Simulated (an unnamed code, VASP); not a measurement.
## Cu2O in VASP and in the unnamed code

Contents of INCAR:

```
PREC     = Accurate       # precision mode
ENCUT    = 600            # plane-wave cutoff, eV
EDIFF    = 1E-6           # SCF threshold, eV
ISMEAR   = -1             # smearing method
SIGMA    = 0.02           # smearing width, eV
LREAL    = F              # projectors in reciprocal space
LASPH    = T              # aspherical terms in the spheres
NELM     = 120            # most SCF steps
ALGO     = Normal         # electronic algorithm
ISIF     = 2              # what is computed and relaxed
LWAVE    = F              # write WAVECAR
LCHARG   = T              # write CHGCAR
GGA      = PE             # functional
LELF     = T              # ELF
LVHAR    = T            
NBANDS   = 21             # bands
GGA_COMPAT= F
```

The input KPOINTS:

```
regular mesh
0
Gamma
  8 8 8
```

The input POSCAR:

```
Cu2O
1.0
    0.0000000000      2.4210058114      2.4210058114
    2.4210058114      0.0000000000      2.4210058114
    2.4210058114      2.4210058114      0.0000000000
O Cu
1 2
Direct
    0.0000000000      0.0000000000      0.0000000000
    0.2500000000      0.2500000000      0.2500000000
    0.7500000000      0.7500000000      0.7500000000
```

Input for the unnamed code:

```yaml
crystal:
  lattice:
    - [0.0, 2.4210058114, 2.4210058114]
    - [2.4210058114, 0.0, 2.4210058114]
    - [2.4210058114, 2.4210058114, 0.0]
  atoms:
    - { symbol: O, position: [0.0, 0.0, 0.0] }
    - { symbol: Cu, position: [0.25, 0.25, 0.25] }
    - { symbol: Cu, position: [0.75, 0.75, 0.75] }
kpoints:
  mp_grid: { grid: [8, 8, 8] }
  band_path:
    path:
      - [0.0, 0.0, 0.0]
      - [0.5, 0.0, 0.5]
      - [0.625, 0.25, 0.625]
      - [0.375, 0.375, 0.75]
      - [0.5, 0.5, 0.5]
      - [0.5, 0.25, 0.75]
      - [0.0, 0.0, 0.5]
      - [0.0, 0.217122, 0.217122]
    npoints: 1
hamiltonian:
  xc: pbe
scf:
  occupations: { method: fermi_dirac, width: 0.02 }
  n_extra_bands: 4
output:
  forces: true
  stress: true
  eigenvalues: true
```

Change from the starting cell: hydrostatic strain -4.9%.

Alike in both runs: task single point; functional PBE; k mesh 8 × 8 × 8; occupations fermi-dirac, width 0.02 eV; no spin polarisation.

```csv
,VASP,unnamed code
version,VASP 6.6.1,unnamed code
potentials or method,"VASP PAW PBE potentials, release 64 (O, Cu)","plane waves, PAW"
plane-wave cutoff (eV),600,420
valence electrons in the cell,28,44
```

The unnamed code gave:

| Property | Result |
| --- | --- |
| pressure (GPa) | 37.0 |

Problem. Which values does VASP return?

Solution. Pressure (GPa): 37.7.

Both programs put the cell under a high pressure, so it lies far from rest at this level. The functional is the same, so the differences come from potentials, cutoffs and numerics. VASP's potentials hold 28 valence electrons a cell and the unnamed code's 44, so a difference there can come from the potentials and not from the codes.

Cost of the runs:

- unnamed code: 1.7 s of wall time on 4 threads (processor not recorded), started by `dft run input.yaml --threads 4 --pin off --max-ram 3686MiB --backend cpu --events-out ev --progress --plain --runs-dir out`.

Each time is that of a single run on a shared host, so it is rough. A run may also have computed things that aren't shown. The unnamed code was a development build.
